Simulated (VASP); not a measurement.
# CrTeSe in VASP: further runs

The runs below take CrTeSe through single point, relaxation of cell and atoms, with r2SCAN, PBE.

Program: VASP 6.6.1. These are calculated values, not measurements. Logs are shortened: lines on timing, memory, paths and dates and some standing lists are left out, and cuts for length are marked.

### Step 1. The cell of the first run

The cell holds a slab with vacuum, 3 atoms: a = 3.352 Å, b = 3.352 Å, c = 30.753 Å, α = 90.00°, β = 90.00°, γ = 120.00°.

### Step 2. Single point, r2SCAN

File POSCAR:

```
CrTeSe
1.0
    3.3515375531      0.0000000000      0.0000000000
   -1.6757687765      2.9025166627      0.0000000000
    0.0000000000      0.0000000000     30.7528300408
Cr Se Te
1 1 1
Direct
    0.3333333333      0.6666666667      0.2954920676
    0.6666666667      0.3333333333      0.3438641267
    0.6666666667      0.3333333333      0.2386117834
```

File INCAR.step1:

```
SYSTEM = CrTeSe
ALGO = Normal
DIPOL = 0.5 0.5 0.293
EDIFF = 1E-4
ENCUT = 520
GGA = PE
IDIPOL = 3
ISMEAR = -1
LASPH = .TRUE.
LCHARG = .FALSE.
LDIPOL = .TRUE.
LREAL = .FALSE.
LWAVE = .TRUE.
NBANDS = 19
NELM = 100
PREC = Accurate
SIGMA = 0.02
```

File INCAR.step2:

```
SYSTEM = CrTeSe
ALGO = Normal
DIPOL = 0.5 0.5 0.293
EDIFF = 1E-6
ENCUT = 520
IDIPOL = 3
ISIF = 2
ISMEAR = -1
ISTART = 1
LASPH = .TRUE.
LCHARG = .TRUE.
LDIPOL = .TRUE.
LELF = .TRUE.
LMIXTAU = .TRUE.
LREAL = .FALSE.
LVACPOTAV = .TRUE.
LVHAR = .TRUE.
LWAVE = .FALSE.
METAGGA = R2SCAN
NBANDS = 19
NELM = 100
PREC = Accurate
SIGMA = 0.02
```

File KPOINTS:

```
k-points
0
G
  12 12 1
  0 0 0
```

Potentials or basis: VASP PAW PBE potentials, release 64 (Cr_pv, Se, Te).

Launch:

```console
cat potpaw_PBE.64/Cr_pv/POTCAR potpaw_PBE.64/Se/POTCAR potpaw_PBE.64/Te/POTCAR > POTCAR
cp INCAR.step1 INCAR
mpirun -np 1 vasp_std > vasp.out
cp INCAR.step2 INCAR
mpirun -np 1 vasp_std > vasp.out
```

OUTCAR:

```text
SYSTEM = CrTeSe
   EDIFF = 1E-6
   ENCUT = 520
   ISIF = 2
   ISMEAR = -1
   ISTART = 1
   LASPH = .TRUE.
   LREAL = .FALSE.
   METAGGA = R2SCAN
   NELM = 100
   PREC = Accurate

 ion  position               nearest neighbor table
   1  0.333  0.667  0.295-   2 2.44   2 2.44   2 2.44   3 2.61   3 2.61   3 2.61
   2  0.667  0.333  0.344-   1 2.44   1 2.44   1 2.44   3 3.24
   3  0.667  0.333  0.239-   1 2.61   1 2.61   1 2.61   2 3.24

  LATTYP: Found a hexagonal cell.
 ALAT       =     3.3515375531
 C/A-ratio  =     9.1757378676

  Lattice vectors:

 A1 = (   3.3515375531,   0.0000000000,   0.0000000000)
 A2 = (  -1.6757687765,   2.9025166627,   0.0000000000)
 A3 = (   0.0000000000,   0.0000000000,  30.7528300408)

Analysis of symmetry for initial positions (statically):
=====================================================================
 Subroutine PRICEL returns:
 Original cell was already a primitive cell.

 Routine SETGRP: Setting up the symmetry group for a
 hexagonal supercell.

 Subroutine GETGRP returns: Found  6 space group operations
 (whereof  6 operations were pure point group operations)
 out of a pool of 24 trial point group operations.

The static configuration has the point symmetry C_3v.

Analysis of symmetry for dynamics (positions and initial velocities):
=====================================================================
 Subroutine PRICEL returns:
 Original cell was already a primitive cell.

 Routine SETGRP: Setting up the symmetry group for a
 hexagonal supercell.

 Subroutine GETGRP returns: Found  6 space group operations
 (whereof  6 operations were pure point group operations)
 out of a pool of 24 trial point group operations.

The dynamic configuration has the point symmetry C_3v.

 Subroutine INISYM returns: Found  6 space group operations
 (whereof  6 operations are pure point group operations),
 and found     1 'primitive' translations

----------------------------------------------------------------------------------------

                                     Primitive cell

  volume of cell :     299.1603

  direct lattice vectors                    reciprocal lattice vectors
     3.351537553  0.000000000  0.000000000     0.298370519  0.172264300  0.000000000
    -1.675768777  2.902516663  0.000000000     0.000000000  0.344528599  0.000000000
     0.000000000  0.000000000 30.752830041     0.000000000  0.000000000  0.032517333

  length of vectors
[... 82 lines left out ...]
   IBRION =     -1    ionic relax: 0-MD 1-quasi-New 2-CG
   NFREE  =      0    steps in history (QN), initial steepest desc. (CG)
   ISIF   =      2    stress and relaxation
   ISYM   =      2    0-nonsym 1-usesym 2-fastsym
   POTIM  = 0.5000    time-step for ionic-motion
   TEBEG  =    0.0;   TEEND  =   0.0 temperature during run
   PSTRESS=    0.0 pullay stress
   NELECT =      24.0000    total number of electrons
   NUPDOWN=      -1.0000    fix difference up-down
   EMIN   =  10.00;   EMAX   =-10.00  energy-range for DOS
   EFERMI =   0.00;   METHOD = LEGACY
   ISMEAR =    -1;   SIGMA  =   0.02  broadening in eV -4-tet -1-fermi 0-gaus
   EFERMI_NEDOS =   21; number of points for ismear=-14 and -15
   IALGO  =     38    algorithm
   IMIX   =      4    mixing-type and parameters
     AMIX     =   0.40;   BMIX     =  1.00
     AMIX_MAG =   1.60;   BMIX_MAG =  1.00
  volume/ion in A,a.u.               =      99.72       672.94
  Fermi-wavevector in a.u.,A,eV,Ry     =   0.706064  1.334267  6.782859  0.498526
  Thomas-Fermi vector in A             =   1.791744
   LORBIT       =      0    0 simple, 1 ext, 2 COOP (PROOUT), +10 PAW based schemes
   METAGGA = R2SCAN    functional components
   LHFCALC =     F    Hartree Fock is set to
   AEXX    =    0.0000 exact exchange contribution
   IVDW    =     0    specifies the selected vdW correction
   LEPSILON=     F    determine dielectric tensor
   LRPA    =     F    only Hartree local field effects (RPA)
 non-spin polarized calculation
  energy-cutoff  :      520.00
  volume of cell :      299.16
 maximum number of plane-waves:      8107
 NGX is ok and might be reduce to    28
   NGX = 13   NGY = 13   NGZ =115

 number of electron      23.9999996 magnetization

 dipolmoment           0.000000      0.000000      0.046701 electrons x Angstroem

 Free energy of the ion-electron system (eV)
  ---------------------------------------------------
  ext. energy  EPLUGINS =         0.00000000
  ---------------------------------------------------
  free energy    TOTEN  =       -55.25535695 eV

  energy without entropy =      -55.25535694  energy(sigma->0) =      -55.25535695

 E-fermi :  -2.3759     XC(G=0):  -2.5960

 val. band max:       -2.6792881599   @ k =   0.0000   0.0000   0.0000
 cond. band min:      -2.0868703605   @ k =   0.3333   0.3333   0.0000
 fundamental gap:      0.5924177993
 Fermi energy:        -2.3759301403

 k-point     1 :       0.0000    0.0000    0.0000
  band No.  band energies     occupation
      1     -47.2547      2.00000
      2     -47.2270      2.00000
      3     -47.2270      2.00000
      4     -17.3292      2.00000
      5     -15.9843      2.00000
      6      -8.2442      2.00000
[... 395 lines left out ...]
      6      -7.7060      2.00000
[... 11 lines left out ...]
     18       2.5179      0.00000
     19       3.0776      0.00000

------------------------ aborting loop because EDIFF is reached ----------------------------------------

 vacuum level on the upper side and lower side of the slab       (xc-potential included)         0.289        -0.319

  FORCE on cell =-STRESS in cart. coord.  units (eV):
  Direction    XX          YY          ZZ          XY          YZ          ZX
  --------------------------------------------------------------------------------------
  -------------------------------------------------------------------------------------
  Total        0.0222353      0.0222353      0.0107928      0.0000000      0.0000000      0.0000000
  in kB        0.1190832      0.1190832      0.0578018      0.0000000      0.0000000      0.0000000
  external PRESSURE =       0.0986561 kB  Pullay stress =       0.0000000 kB

 VOLUME and BASIS-vectors are now :
 -----------------------------------------------------------------------------
  energy-cutoff  :      520.00
  volume of cell :      299.16
      direct lattice vectors                 reciprocal lattice vectors
     3.351537553  0.000000000  0.000000000     0.298370519  0.172264300  0.000000000
    -1.675768777  2.902516663  0.000000000     0.000000000  0.344528599  0.000000000
     0.000000000  0.000000000 30.752830041     0.000000000  0.000000000  0.032517333

 POSITION                                       TOTAL-FORCE (eV/Angst)
 -----------------------------------------------------------------------------------
     -0.00000      1.93501      9.08722        -0.000000      0.000000      0.003988
      1.67577      0.96751     10.57480         0.000000     -0.000000      0.002490
      1.67577      0.96751      7.33799        -0.000000      0.000000     -0.006478
 -----------------------------------------------------------------------------------
    total drift:                               -0.000002      0.000001     -0.000456

  FREE ENERGIE OF THE ION-ELECTRON SYSTEM (eV)
  ---------------------------------------------------
  free  energy   TOTEN  =       -55.2553569534 eV

  energy  without entropy=      -55.2553569436  energy(sigma->0) =      -55.25535695

 vacuum level on the upper side and lower side of the slab         2.941         2.072
```

OUTCAR.step1:

```text
SYSTEM = CrTeSe
   EDIFF = 1E-4
   ENCUT = 520
   GGA = PE
   ISMEAR = -1
   LASPH = .TRUE.
   LREAL = .FALSE.
   NELM = 100
[... 638 lines left out ...]
      1.67577      0.96751     10.57480         0.000000      0.000000      0.281341
      1.67577      0.96751      7.33799         0.000000      0.000000     -0.272166
 -----------------------------------------------------------------------------------
    total drift:                               -0.000000      0.000000     -0.000725

  FREE ENERGIE OF THE ION-ELECTRON SYSTEM (eV)
  ---------------------------------------------------
  free  energy   TOTEN  =       -16.9211545592 eV

  energy  without entropy=      -16.9211545317  energy(sigma->0) =      -16.92115455

 vacuum level on the upper side and lower side of the slab         2.059         1.549
```

It took 22 min on 1 thread of Oxide Virtual Turin-like, shared host; peak memory 0.54 GiB.

What came out:

* Free energy: -55.2554 eV
* Largest force: 0.006 eV/Å
* Band gap on the k mesh: 0.59 eV (least direct gap 0.66 eV)
* Ionisation potential of the upper face: 5.62 eV

Forces on the atoms (eV/Å):
```
Cr   0.000  0.000  0.004
Se   0.000  0.000  0.002
Te   0.000  0.000 -0.006
```

Caveat: semilocal functionals underestimate gaps, and a narrow one can read as zero; the PAW data sets were made with another functional, which shifts forces and pressure a little; spin-orbit coupling is left out, which moves the levels of the heavy elements. Spin polarisation is off, so any magnetic state and its effect on volume and gap are missing.

### Step 3. Single point, r2SCAN

POSCAR is that of step 2.

File INCAR.step1:

```
SYSTEM = CrTeSe
ALGO = Normal
DIPOL = 0.5 0.5 0.293
EDIFF = 1E-4
ENCUT = 520
GGA = PE
IDIPOL = 3
ISMEAR = 0
LASPH = .True.
LCHARG = .False.
LDIPOL = .True.
LREAL = .False.
LWAVE = .True.
NBANDS = 19
NELM = 80
PREC = Accurate
SIGMA = 0.01
```

File INCAR.step2:

```
SYSTEM = CrTeSe
ALGO = Normal
DIPOL = 0.5 0.5 0.293
EDIFF = 1E-6
ENCUT = 520
IDIPOL = 3
ISIF = 2
ISMEAR = 0
ISTART = 1
LASPH = .True.
LCHARG = .False.
LDIPOL = .True.
LMIXTAU = .True.
LREAL = .False.
LWAVE = .False.
METAGGA = R2SCAN
NBANDS = 19
NELM = 80
PREC = Accurate
SIGMA = 0.01
```

File KPOINTS:

```
k-points
0
Gamma
  12 12 1
  0 0 0
```

Potentials or basis: VASP PAW PBE potentials, release 64 (Cr_pv, Se, Te).

Launch:

```console
cat potpaw_PBE.64/Cr_pv/POTCAR potpaw_PBE.64/Se/POTCAR potpaw_PBE.64/Te/POTCAR > POTCAR
cp INCAR.step1 INCAR
mpirun -np 1 vasp_std > vasp.out
cp INCAR.step2 INCAR
mpirun -np 1 vasp_std > vasp.out
```

Wall time 28 min (1 thread of Oxide Virtual Turin-like, shared host); peak memory 0.53 GiB.

It converged, with:

- Free energy: -55.2554 eV
- Largest force: 0.006 eV/Å
- Band gap on the k mesh: 0.59 eV (least direct gap 0.66 eV)

Forces on the atoms (eV/Å):
```
Cr   0.000  0.000  0.004
Se   0.000  0.000  0.002
Te   0.000  0.000 -0.006
```

Levels at points of the mesh, in eV from the valence-band top:
| k point | band 8 | band 9 | band 10 | band 11 | band 12 | band 13 | band 14 | band 15 | band 16 | band 17 |
| --- | --- | --- | --- | --- | --- | --- | --- | --- | --- | --- |
| (0.00, 0.00, 0.00) | -1.82 | -1.82 | -0.80 | -0.80 | 0.00 | 2.67 | 2.67 | 3.63 | 3.64 | 3.64 |
| (0.50, 0.00, 0.00) | -3.65 | -2.32 | -1.57 | -0.77 | -0.61 | 0.86 | 1.04 | 2.74 | 3.11 | 3.53 |

Caveat: semilocal functionals underestimate gaps, and a narrow one can read as zero; the PAW data sets were made with another functional, which shifts forces and pressure a little; spin-orbit coupling is left out, which moves the levels of the heavy elements. Spin polarisation is off, so any magnetic state and its effect on volume and gap are missing.

(Continued in part 2 of 2.)
